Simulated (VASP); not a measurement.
# MoS2 (P6_3/mmc) in VASP: a series of runs

MoS2 is run at these levels: HSE06, PBE0, PBEsol; tasks: single point.

Everything below comes from runs of VASP 6.6.1. Logs are shortened: lines on timing, memory, paths and dates and some standing lists are left out, and cuts for length are marked.

### Step 1. The cell of the first run

Symmetry: P6_3/mmc, No. 194, hexagonal system. The conventional cell has a = 3.169 Å, b = 3.169 Å, c = 12.324 Å, α = 90.00°, β = 90.00°, γ = 120.00°. Within 3.2 Å of Mo (site symmetry -6m2) lie 6 S at 2.41 Å and 6 Mo at 3.17 Å. Within 3.2 Å of S (site symmetry 3m) lie 3 Mo at 2.41 Å and 7 S at 3.13 to 3.17 Å.

### Step 2. Single point, HSE06

File POSCAR:

```
MoS2
1.0
    3.1690000000      0.0000000000      0.0000000000
   -1.5845000000      2.7444345046      0.0000000000
    0.0000000000      0.0000000000     12.3240000000
Mo S
2 4
Direct
    0.6666666667      0.3333333333      0.7500000000
    0.3333333333      0.6666666667      0.2500000000
    0.6666666667      0.3333333333      0.3770000000
    0.3333333333      0.6666666667      0.8770000000
    0.6666666667      0.3333333333      0.1230000000
    0.3333333333      0.6666666667      0.6230000000
```

File INCAR.step1:

```
PREC = Accurate
ENCUT = 520
EDIFF = 1E-5
ISMEAR = -1
SIGMA = 0.05
LREAL = False
LASPH = True
NELM = 100
ALGO = Normal
ISIF = 2
LWAVE = True
NBANDS = 35
GGA = PE
KPAR = 4
```

File INCAR.step2:

```
PREC = Accurate
ENCUT = 520
EDIFF = 1E-7
ISMEAR = -1
SIGMA = 0.05
LREAL = False
LASPH = True
NELM = 100
ALGO = Normal
ISIF = 2
LWAVE = False
LCHARG = True
GGA = PE
LHFCALC = True
HFSCREEN = 0.2079
PRECFOCK = Fast
LVHAR = True
NBANDS = 35
ISTART = 1
KPAR = 4
```

File KPOINTS:

```
regular mesh
0
Gamma
  6 6 2
```

Potentials or basis: VASP PAW PBE potentials, release 64 (Mo_sv, S).

Command:

```
$ cat potpaw_PBE.64/Mo_sv/POTCAR potpaw_PBE.64/S/POTCAR > POTCAR
$ cp INCAR.step1 INCAR
$ mpirun -np 4 vasp_std > vasp.out
$ cp INCAR.step2 INCAR
$ mpirun -np 4 vasp_std > vasp.out
```

OUTCAR:

```text
PREC = Accurate
   ENCUT = 520
   EDIFF = 1E-7
   ISMEAR = -1
   LREAL = False
   LASPH = True
   NELM = 100
   ISIF = 2
   GGA = PE
   LHFCALC = True
   HFSCREEN = 0.2079
   PRECFOCK = Fast
   ISTART = 1

 ion  position               nearest neighbor table
   1  0.667  0.333  0.750-   4 2.41   6 2.41   4 2.41   6 2.41   4 2.41   6 2.41
   2  0.333  0.667  0.250-   3 2.41   5 2.41   3 2.41   5 2.41   3 2.41   5 2.41
   3  0.667  0.333  0.377-   2 2.41   2 2.41   2 2.41
   4  0.333  0.667  0.877-   1 2.41   1 2.41   1 2.41
   5  0.667  0.333  0.123-   2 2.41   2 2.41   2 2.41
   6  0.333  0.667  0.623-   1 2.41   1 2.41   1 2.41

  LATTYP: Found a hexagonal cell.
 ALAT       =     3.1690000000
 C/A-ratio  =     3.8889239508

  Lattice vectors:

 A1 = (   3.1690000000,   0.0000000000,   0.0000000000)
 A2 = (  -1.5845000000,   2.7444345046,   0.0000000000)
 A3 = (   0.0000000000,   0.0000000000,  12.3240000000)

Analysis of symmetry for initial positions (statically):
=====================================================================
 Subroutine PRICEL returns:
 Original cell was already a primitive cell.

 Routine SETGRP: Setting up the symmetry group for a
 hexagonal supercell.

 Subroutine GETGRP returns: Found 24 space group operations
 (whereof 12 operations were pure point group operations)
 out of a pool of 24 trial point group operations.

The static configuration has the point symmetry D_3d.
 The point group associated with its full space group is D_6h.

Analysis of symmetry for dynamics (positions and initial velocities):
=====================================================================
 Subroutine PRICEL returns:
 Original cell was already a primitive cell.

 Routine SETGRP: Setting up the symmetry group for a
 hexagonal supercell.

 Subroutine GETGRP returns: Found 24 space group operations
 (whereof 12 operations were pure point group operations)
 out of a pool of 24 trial point group operations.

The dynamic configuration has the point symmetry D_3d.
 The point group associated with its full space group is D_6h.

 Subroutine INISYM returns: Found 24 space group operations
 (whereof 12 operations are pure point group operations),
[... 98 lines left out ...]
   NFREE  =      0    steps in history (QN), initial steepest desc. (CG)
   ISIF   =      2    stress and relaxation
   ISYM   =      3    0-nonsym 1-usesym 2-fastsym
   POTIM  = 0.5000    time-step for ionic-motion
   TEBEG  =    0.0;   TEEND  =   0.0 temperature during run
   PSTRESS=    0.0 pullay stress
   NELECT =      52.0000    total number of electrons
   NUPDOWN=      -1.0000    fix difference up-down
   EMIN   =  10.00;   EMAX   =-10.00  energy-range for DOS
   EFERMI =   0.00;   METHOD = LEGACY
   ISMEAR =    -1;   SIGMA  =   0.05  broadening in eV -4-tet -1-fermi 0-gaus
   EFERMI_NEDOS =   21; number of points for ismear=-14 and -15
   IALGO  =     38    algorithm
   IMIX   =      1    mixing-type and parameters
     AMIX     =   0.40;   BMIX     =  1.00
     AMIX_MAG =   1.60;   BMIX_MAG =  1.00
  volume/ion in A,a.u.               =      17.86       120.55
  Fermi-wavevector in a.u.,A,eV,Ry     =   1.286373  2.430893 22.514325  1.654756
  Thomas-Fermi vector in A             =   2.418452
   LORBIT       =      0    0 simple, 1 ext, 2 COOP (PROOUT), +10 PAW based schemes
   GGA     = PE    functional components
   LHFCALC =     T    Hartree Fock is set to
   PRECFOCK=fast      Normal, Fast or Accurate (Low or Medium for compatibility)
   ENCUT4O =  -1.0   cutoff for four orbital integrals eV
   NKREDX  =     1    reduce k-point grid by
   NKREDY  =     1    reduce k-point grid by
   NKREDZ  =     1    reduce k-point grid by
   AEXX    =    0.2500 exact exchange contribution
   HFSCREEN=    0.2079 screening length (either q_TF or 0.3 A-1)
   HFSCREENC=   0.2079 screening length for correlation (either q_TF or 0.3 A-1)
   ENCUTFOCK=  -1.0 apply spherical cutoff to Coloumb kernel
   IVDW    =     0    specifies the selected vdW correction
   LEPSILON=     F    determine dielectric tensor
   LRPA    =     F    only Hartree local field effects (RPA)
 non-spin polarized calculation
  energy-cutoff  :      520.00
  volume of cell :      107.18
 maximum number of plane-waves:      2908
 NGX is ok and might be reduce to    24

 number of electron      51.9999997 magnetization

 Free energy of the ion-electron system (eV)
  ---------------------------------------------------
  ext. energy  EPLUGINS =         0.00000000
  ---------------------------------------------------
  free energy    TOTEN  =       -52.25511261 eV

  energy without entropy =      -52.25511255  energy(sigma->0) =      -52.25511258

 E-fermi :   7.7782     XC(G=0):  -8.9232

 val. band max:        7.1008309953   @ k =   0.0000   0.0000   0.0000
 cond. band min:       8.5570280828   @ k =   0.1667   0.1667   0.0000
 fundamental gap:      1.4561970875
 Fermi energy:         7.7782383955

 k-point     1 :       0.0000    0.0000    0.0000
  band No.  band energies     occupation
      1     -58.4443      2.00000
      2     -58.4443      2.00000
      3     -31.1743      2.00000
      4     -31.1742      2.00000
      5     -30.9134      2.00000
      6     -30.9134      2.00000
[... 521 lines left out ...]
     34      12.2861      0.00000
     35      14.6772      0.00000

------------------------ aborting loop because EDIFF is reached ----------------------------------------

  FORCE on cell =-STRESS in cart. coord.  units (eV):
  Direction    XX          YY          ZZ          XY          YZ          ZX
  --------------------------------------------------------------------------------------
  -------------------------------------------------------------------------------------
  Total       -2.0613945     -2.0613945     -2.0433348      0.0000000     -0.0000000      0.0000000
  in kB      -30.8137735    -30.8137735    -30.5438176      0.0000000     -0.0000000      0.0000000
  external PRESSURE =     -30.7237882 kB  Pullay stress =       0.0000000 kB

 VOLUME and BASIS-vectors are now :
 -----------------------------------------------------------------------------
  energy-cutoff  :      520.00
  volume of cell :      107.18
      direct lattice vectors                 reciprocal lattice vectors
     3.169000000  0.000000000  0.000000000     0.315556958  0.182186895  0.000000000
    -1.584500000  2.744434505  0.000000000     0.000000000  0.364373789  0.000000000
     0.000000000  0.000000000 12.324000000     0.000000000  0.000000000  0.081142486

 POSITION                                       TOTAL-FORCE (eV/Angst)
 -----------------------------------------------------------------------------------
      1.58450      0.91481      9.24300         0.000000     -0.000000     -0.000000
     -0.00000      1.82962      3.08100        -0.000000      0.000000     -0.000000
      1.58450      0.91481      4.64615         0.000000      0.000000     -0.621452
     -0.00000      1.82962     10.80815         0.000000     -0.000000     -0.621452
      1.58450      0.91481      1.51585         0.000000     -0.000000      0.621452
     -0.00000      1.82962      7.67785         0.000000     -0.000000      0.621452
 -----------------------------------------------------------------------------------
    total drift:                               -0.000000     -0.000000     -0.000000

  FREE ENERGIE OF THE ION-ELECTRON SYSTEM (eV)
  ---------------------------------------------------
  free  energy   TOTEN  =       -52.2551126124 eV

  energy  without entropy=      -52.2551125550  energy(sigma->0) =      -52.25511258
```

OSZICAR.step1:

```text
N       E                     dE             d eps       ncg     rms          rms(c)
DAV:   1     0.434003432542E+03    0.43400E+03   -0.29403E+04  1092   0.141E+03
DAV:   2    -0.253704463702E+02   -0.45937E+03   -0.44353E+03  1215   0.364E+02
DAV:   3    -0.461623963383E+02   -0.20792E+02   -0.20443E+02  1168   0.711E+01
DAV:   4    -0.465583708581E+02   -0.39597E+00   -0.39488E+00  1173   0.101E+01
DAV:   5    -0.465662507305E+02   -0.78799E-02   -0.78781E-02  1175   0.139E+00    0.339E+01
DAV:   6    -0.444139531655E+02    0.21523E+01   -0.12475E+01  1072   0.226E+01    0.127E+01
DAV:   7    -0.439861576314E+02    0.42780E+00   -0.54020E+00  1058   0.148E+01    0.808E+00
DAV:   8    -0.436117585834E+02    0.37440E+00   -0.85379E-01  1056   0.627E+00    0.296E+00
DAV:   9    -0.436220429463E+02   -0.10284E-01   -0.10281E-01  1124   0.160E+00    0.129E+00
DAV:  10    -0.436135862618E+02    0.84567E-02   -0.32713E-02  1068   0.123E+00    0.406E-01
DAV:  11    -0.436137304222E+02   -0.14416E-03   -0.19345E-03  1074   0.233E-01    0.236E-01
DAV:  12    -0.436135587675E+02    0.17165E-03   -0.45055E-04  1088   0.124E-01    0.118E-01
DAV:  13    -0.436135558262E+02    0.29412E-05   -0.17621E-04  1111   0.675E-02    0.910E-03
DAV:  14    -0.436135593830E+02   -0.35568E-05   -0.10768E-05   669   0.157E-02
   1 F= -.43613559E+02 E0= -.43613555E+02  d E =-.874395E-05
```

Wall time 19 min (4 MPI ranks of AMD EPYC 9R45 (Zen 5), shared host); peak memory 0.35 GiB.

Results:

- Free energy: -52.2551 eV
- Pressure: -3.1 GPa
- Largest force: 0.621 eV/Å
- Band gap on the k mesh: 1.46 eV (least direct gap 2.12 eV)

Forces in eV/Å, atoms in the order of the input:
```
Mo   0.000  0.000  0.000
Mo   0.000  0.000  0.000
S    0.000  0.000 -0.621
S    0.000  0.000 -0.621
S    0.000  0.000  0.621
S    0.000  0.000  0.621
```

Caveat: the cell stands under tension; the PAW data sets were made with another functional, which shifts forces and pressure a little; this functional lacks dispersion, which binds layers or chains, so the pressure and a relaxed spacing across them are unreliable. A k mesh can miss the band edges.

### Step 3. Single point, PBE0

POSCAR is that of step 2.

File INCAR.step1:

```
SYSTEM = MoS2
PREC = Accurate
ENCUT = 520
EDIFF = 1E-5
ISMEAR = -1
SIGMA = 0.05
LREAL = .FALSE.
LASPH = .TRUE.
NELM = 60
ALGO = Normal
ISIF = 2
LWAVE = .TRUE.
LCHARG = .FALSE.
NBANDS = 35
GGA = PE
KPAR = 4
```

File INCAR.step2:

```
SYSTEM = MoS2
PREC = Accurate
ENCUT = 520
EDIFF = 1E-6
ISMEAR = -1
SIGMA = 0.05
LREAL = .FALSE.
LASPH = .TRUE.
NELM = 60
ALGO = Normal
ISIF = 2
LWAVE = .FALSE.
LCHARG = .FALSE.
GGA = PE
LHFCALC = .TRUE.
AEXX = 0.25
PRECFOCK = Fast
NBANDS = 35
ISTART = 1
KPAR = 4
```

File KPOINTS:

```
Automatic mesh
0
G
  6 6 2
  0 0 0
```

Potentials or basis: VASP PAW PBE potentials, release 64 (Mo_sv, S).

Command:

```
$ cat potpaw_PBE.64/Mo_sv/POTCAR potpaw_PBE.64/S/POTCAR > POTCAR
$ cp INCAR.step1 INCAR
$ mpirun -np 4 vasp_std > vasp.out
$ cp INCAR.step2 INCAR
$ mpirun -np 4 vasp_std > vasp.out
```

Run time: 18 min. Hardware: 4 MPI ranks of AMD EPYC 9R45 (Zen 5), shared host; peak memory 0.26 GiB.

Results (log left out):

```
Free energy            : -56.7615 eV
Pressure               : -3.2 GPa
Largest force          : 0.609 eV/Å
Band gap on the k mesh : 2.15 eV (least direct gap 2.81 eV)
```

Forces on the atoms (eV/Å):
```
Mo   0.000  0.000  0.000
Mo   0.000  0.000  0.000
S    0.000  0.000 -0.609
S    0.000  0.000 -0.609
S    0.000  0.000  0.609
S    0.000  0.000  0.609
```

Stress tensor (GPa, compression positive):
```
-3.23  0.00  0.00
 0.00 -3.23  0.00
 0.00  0.00 -3.09
```

Levels at points of the mesh, in eV from the valence-band top:
| k point | band 24 | band 25 | band 26 | band 27 | band 28 | band 29 |
| --- | --- | --- | --- | --- | --- | --- |
| (0.00, 0.00, 0.00) | -1.44 | -1.27 | 0.00 | 3.54 | 3.54 | 3.58 |
| (0.50, 0.00, 0.00) | -1.76 | -1.61 | -1.46 | 2.96 | 3.02 | 3.41 |
| (0.00, 0.00, 0.50) | -2.36 | -0.31 | -0.31 | 3.55 | 3.55 | 3.55 |
| (0.50, 0.00, 0.50) | -1.87 | -1.52 | -1.52 | 2.99 | 2.99 | 3.57 |

Caveat: the cell stands under tension; the PAW data sets were made with another functional, which shifts forces and pressure a little; this functional lacks dispersion, which binds layers or chains, so the pressure and a relaxed spacing across them are unreliable. A k mesh can miss the band edges.

(Part 1 of 2 ends here.)

The gap in the log of VASP goes by the Fermi energy; the results here count the filled bands.